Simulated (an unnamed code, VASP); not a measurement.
## MnHg: VASP beside the unnamed code

The input INCAR:

```
SYSTEM = MnHg
ALGO     = Normal         ! electronic algorithm
EDIFF    = 1E-8           ! SCF threshold, eV
ENCUT    = 520            ! plane-wave cutoff, eV
GGA      = PE             ! functional
ISIF     = 2              ! what is computed and relaxed
ISMEAR   = -1             ! smearing method
ISPIN    = 2              ! spin polarisation
LASPH    = .TRUE.         ! aspherical terms in the spheres
LCHARG   = .FALSE.        ! write CHGCAR
LEFG     = .TRUE.       
LMAXMIX  = 4              ! l up to which the mixer works
LORBIT   = 11             ! projections on sites
LREAL    = .FALSE.        ! projectors in reciprocal space
LWAVE    = .FALSE.        ! write WAVECAR
MAGMOM   = 4 0            ! initial moments
NBANDS   = 24             ! bands
NELM     = 150            ! most SCF steps
PREC     = Accurate       ! precision mode
SIGMA    = 0.05           ! smearing width, eV
```

Contents of KPOINTS:

```
k-points
0
G
  11 11 11
  0 0 0
```

The input POSCAR:

```
MnHg
1.0
    3.2659322210      0.0000000000      0.0000000000
    0.0000000000      3.2659322210      0.0000000000
    0.0000000000      0.0000000000      3.2907644307
Mn Hg
1 1
Direct
    0.5000000000      0.5000000000      0.5000000000
    0.0000000000      0.0000000000      0.0000000000
```

Input for the unnamed code:

```yaml
crystal:
  lattice:
    - [3.265932221, 0.0, 0.0]
    - [0.0, 3.265932221, 0.0]
    - [0.0, 0.0, 3.2907644307]
  atoms:
    - { symbol: Mn, position: [0.5, 0.5, 0.5], spin: 4.0 }
    - { symbol: Hg, position: [0.0, 0.0, 0.0] }
magnetization:
  spin_polarized: true
kpoints:
  mp_grid: { grid: [11, 11, 11] }
scf:
  occupations: { method: fermi_dirac, width: 0.05 }
hamiltonian:
  xc: pbe
  pseudopotentials: { kind: paw }
output:
  forces: true
  stress: true
  eigenvalues: true
  efg: { contact_densities: true }
```

Change from the starting cell: volume scaled by 0.98, PAW files.

Alike in both runs: task electric field gradients; functional PBE; k mesh 11 × 11 × 11; occupations fermi-dirac, width 0.05 eV; collinear spin.

|  | VASP | unnamed code |
| --- | --- | --- |
| version | VASP 6.6.1 | unnamed code |
| potentials or method | VASP PAW PBE potentials, release 64 (Mn_pv, Hg) | PAW with the unnamed code's default frozen-core files, scalar-relativistic |
| plane-wave cutoff (eV) | 520 | 420 |
| valence electrons in the cell | 25 | 35 |

The unnamed code gave:

```
pressure (GPa)                                                : 3.4
net moment per atom (μB)                                      : 1.90
size of the moment on the site where the two differ most (μB) : 3.78
size of Vzz on the site where it differs most (V/Å²)          : 1.5
```

Task: Estimate VASP's values.

Result: Pressure (GPa): 4.0; net moment per atom (μB): 1.91; size of the moment on the site where the two differ most (μB): 3.74; size of Vzz on the site where it differs most (V/Å²): 1.3.

Site moments also hang on the region over which each program counts them. VASP's potentials hold 25 valence electrons a cell and the unnamed code's 35, so a difference there can come from the potentials and not from the codes.

Neither program's run includes spin-orbit coupling.
